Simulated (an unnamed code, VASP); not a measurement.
**Two plane-wave programs on Sn**

Contents of POSCAR:

```
Sn
1.0
   -1.8188657464      1.8188657464      1.8946518192
    1.8188657464     -1.8188657464      1.8946518192
    1.8188657464      1.8188657464     -1.8946518192
Sn
1
Direct
    0.0000000000      0.0000000000      0.0000000000
```

The input INCAR.step1:

```
PREC = Accurate
ENCUT = 520
ISMEAR = 0
SIGMA = 0.15
LREAL = F
LASPH = T
NELM = 100
NBANDS = 13
GGA = PE
ALGO = Normal
EDIFF = 1E-4
LWAVE = T
LCHARG = F
```

The input INCAR.step2:

```
PREC = Accurate
ENCUT = 520
EDIFF = 1E-7
ISMEAR = 0
SIGMA = 0.15
LREAL = F
LASPH = T
NELM = 100
ALGO = Normal
ISIF = 2
LWAVE = F
LCHARG = F
METAGGA = R2SCAN
LMIXTAU = T
NBANDS = 13
ISTART = 1
```

The input KPOINTS:

```
regular mesh
0
Gamma
  18 18 18
```

Input for the unnamed code:

```yaml
crystal:
  lattice:
    - [-1.8188657464, 1.8188657464, 1.8946518192]
    - [1.8188657464, -1.8188657464, 1.8946518192]
    - [1.8188657464, 1.8188657464, -1.8946518192]
  atoms:
    - { symbol: Sn, position: [0.0, 0.0, 0.0] }
basis:
  ecutwfc: 500
kpoints:
  mp_grid: { grid: [18, 18, 18] }
hamiltonian:
  xc: r2scan
scf:
  occupations: { method: gaussian, width: 0.15 }
output:
  forces: true
  stress: true
  eigenvalues: true
```

Change from the starting cell: strain -0.040 along x and y, +0.000 along z, atoms carried along.

Alike in both runs: task single point; functional r2SCAN; k mesh 18 × 18 × 18; occupations gaussian, width 0.15 eV; no spin polarisation.

```csv
,VASP,unnamed code
version,VASP 6.6.1,unnamed code
potentials or method,"VASP PAW PBE potentials, release 64 (Sn_d)","scalar-relativistic, plane waves, PAW"
plane-wave cutoff (eV),520,500
valence electrons in the cell,14,14
```

|  | VASP | unnamed code | unnamed code less VASP |
| --- | --- | --- | --- |
| gap on the k mesh at the Fermi level (eV) | none | none | - |
| pressure (GPa) | 4.6 | 4.6 | -0.02 |
| traceless stress, the component that is largest in VASP (GPa) | 0.53 | 0.53 | +0.005 |

VASP's potentials were made for PBE, not for r2SCAN. A gap of «none» marks a metal or a gap that the smearing closes.

Cost of the runs:

|  | unnamed code | VASP |
| --- | --- | --- |
| wall time | 32 s | not given |
| run on | 1 thread | 1 core |
| processor | Intel Xeon at 2.5 GHz (Skylake/Cascade Lake) | Intel Xeon Platinum 8488C (Sapphire Rapids) |
| launch command | `dft run input.yaml --threads 1 --pin off --max-ram 2560MiB --backend cpu --events-out ev --progress --plain --runs-dir out` | `mpirun -np 1 vasp_std > vasp.out` |

Each time is that of a single run on a shared host, so it is rough. A time includes anything else that the run computed. The unnamed code was a development build. These times show the scale of the cost.
